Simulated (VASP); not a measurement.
**WS2 (w_r2.pb): single point with PBEsol+D3(BJ)**

Slab: WS2 (w_r2.pb), a slab with vacuum.

```
CELL_PARAMETERS angstrom
3.12385 0.00000 0.00000
-1.56192 2.70533 0.00000
0.00000 0.00000 25.06982
ATOMIC_POSITIONS crystal
S 0.66667 0.33333 0.54959
S 0.66667 0.33333 0.67829
W 0.33333 0.66667 0.61625
```

```yaml
Program: VASP 6.6.1
Task: single point
Functional: PBEsol
Dispersion: D3(BJ)
Potentials_or_basis: VASP PAW PBE potentials, release 64 (S, W_sv)
Cutoff: 400 eV
k_mesh: 12 × 12 × 1
Occupations: gaussian, width 0.04 eV
Spin: no spin polarisation
```

| Quantity | Value |
| --- | --- |
| Largest force | 1.806 eV/Å |
| Band gap on the k mesh | 1.81 eV, indirect (least direct gap 2.14 eV) |
| Dispersion energy per atom | -0.251 eV |

Forces on the atoms (eV/Å):
```
S    0.000  0.000  1.620
S    0.000  0.000  0.186
W    0.000  0.000 -1.806
```

Levels at points of the mesh, in eV from the valence-band top:
```
           k point  band 11  band 12  band 13  band 14  band 15  band 16
(0.00, 0.00, 0.00)    -1.29    -1.29    -0.33     2.86     2.86     3.25
(0.50, 0.00, 0.00)    -2.36    -1.00    -0.99     3.14     3.35     3.99
```

Wall time 60 s on 1 thread of AMD EPYC 9R45 96-Core Processor (Zen 5), on a shared host, peak memory 0.22 GiB.

Caveat: the PAW data sets were made with another functional, which shifts forces and pressure a little; spin-orbit coupling is left out, which moves the levels of the heavy elements.
